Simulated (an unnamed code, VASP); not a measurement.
# SnO2 in VASP and in the unnamed code

INCAR

```
SYSTEM = SnO2
PREC = Accurate
ENCUT = 1340
EDIFF = 1E-6
ISMEAR = 0
SIGMA = 0.05
LREAL = .FALSE.
LASPH = .TRUE.
NELM = 120
ALGO = Normal
ISIF = 2
LWAVE = .FALSE.
LCHARG = .TRUE.
GGA = PS
LELF = .TRUE.
LVHAR = .TRUE.
NBANDS = 20
GGA_COMPAT = .FALSE.
```

Contents of KPOINTS:

```
regular mesh
0
G
  12 12 12
  0 0 0
```

Contents of POSCAR:

```
SnO2
1.0
    1.5519000000      0.8959898828      4.6455666667
   -1.5519000000      0.8959898828      4.6455666667
    0.0000000000     -1.7919797655      4.6455666667
Sn O
1 2
Direct
    0.5000000000      0.5000000000      0.5000000000
    0.2414378084      0.2414378084      0.2414378084
    0.7585621916      0.7585621916      0.7585621916
```

Input for the unnamed code:

```yaml
crystal:
  lattice:
    - [1.5519, 0.8959898828, 4.6455666667]
    - [-1.5519, 0.8959898828, 4.6455666667]
    - [0.0, -1.7919797655, 4.6455666667]
  atoms:
    - { symbol: Sn, position: [0.5, 0.5, 0.5] }
    - { symbol: O, position: [0.2414378084, 0.2414378084, 0.2414378084] }
    - { symbol: O, position: [0.7585621916, 0.7585621916, 0.7585621916] }
basis:
  ecutwfc: 520.0
kpoints:
  mp_grid: { grid: [12, 12, 12] }
hamiltonian:
  xc: pbesol
  pseudopotentials: { kind: paw, paw: { folder: soft_1 } }
scf:
  occupations: { method: gaussian, width: 0.05 }
output:
  forces: true
  stress: true
  eigenvalues: true
```

Alike in both runs: task single point; functional PBEsol; k mesh 12 × 12 × 12; occupations gaussian, width 0.05 eV; no spin polarisation.

|  | VASP | unnamed code |
| --- | --- | --- |
| version | VASP 6.6.1 | unnamed code |
| potentials or method | VASP PAW PBE potentials, release 64 (Sn_d, O_h) | scalar-relativistic, plane waves, PAW |
| plane-wave cutoff (eV) | 1340 | 520 |
| valence electrons in the cell | 26 | 26 |

|  | VASP | unnamed code | unnamed code less VASP |
| --- | --- | --- | --- |
| gap on the k mesh at the Fermi level (eV) | 2.48 | 2.47 | -0.006 |
| least direct gap on the mesh (eV) | 2.61 | 2.60 | -0.011 |
| pressure (GPa) | 9.4 | 8.8 | -0.61 |
| traceless stress, the component that is largest in VASP (GPa) | -8.46 | -8.25 | +0.217 |
| rms of the force components (eV/Å) | 0.040 | 0.004 | -0.0356 |

VASP's potentials were made for PBE, not for PBEsol, and the unnamed code warns of the same on its side. Atom by atom the forces differ by 0.036 eV/Å (rms over components).

How long it took:

|  | VASP | unnamed code |
| --- | --- | --- |
| wall time | not given | 15 s |
| run on | 1 core | 1 thread |
| processor | Intel Xeon Platinum 8259CL (Skylake/Cascade Lake) | Arm Neoverse N1 |
| launch command | `mpirun -np 1 vasp_std > vasp.out` | `dft run input.yaml --threads 1 --pin off --max-ram 2048MiB --backend cpu --events-out ev --progress --plain --runs-dir out` |

Each time is that of a single run on a shared host, so it is rough. A time includes anything else that the run computed. The unnamed code was a development build. These times show the scale of the cost.
